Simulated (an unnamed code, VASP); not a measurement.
# Li3LaCd2: VASP beside the unnamed code

```
Li La Cd
1.0
     4.83836    0.00000    0.00000
    -2.41918    4.19015    0.00000
     0.00000    0.00000    6.94099
Li La Cd
3 1 2
Direct
  0.33333 0.66667 0.66789
  0.66667 0.33333 0.33211
  0.00000 0.00000 0.50000
  0.00000 0.00000 0.00000
  0.33333 0.66667 0.27100
  0.66667 0.33333 0.72900
```

Alike in both runs: functional r2SCAN; k mesh 5 × 5 × 3; no spin polarisation.

The unnamed code relaxed the structure, and its values are those at the end. VASP's run is a single point on that final structure, the one shown.

|  | VASP | unnamed code |
| --- | --- | --- |
| version | VASP 6.6.1 | unnamed code |
| potentials or method | VASP PAW PBE potentials, release 64 (Li_sv, La, Cd_sv_GW) | PAW plane waves |
| plane-wave cutoff (eV) | 970 | 500 |
| occupations | fermi-dirac, width 0.1 eV | fermi-dirac |
| valence electrons in the cell | 60 | 60 |

VASP gave:

| Quantity | Value |
| --- | --- |
| gap on the k mesh at the Fermi level (eV) | none |
| pressure (GPa) | -0.2 |
| rms of the force components (eV/Å) | 0.006 |

**Question.** Which values does the unnamed code return?

**Answer.** gap on the k mesh at the Fermi level (eV): none; pressure (GPa): 0.0; rms of the force components (eV/Å): 0.001.

VASP's potentials were made for PBE, not for r2SCAN. A gap of «none» marks a metal or a gap that the smearing closes. The unnamed code's warnings: structure snapped to symmetry.

Spin-orbit coupling is off throughout.
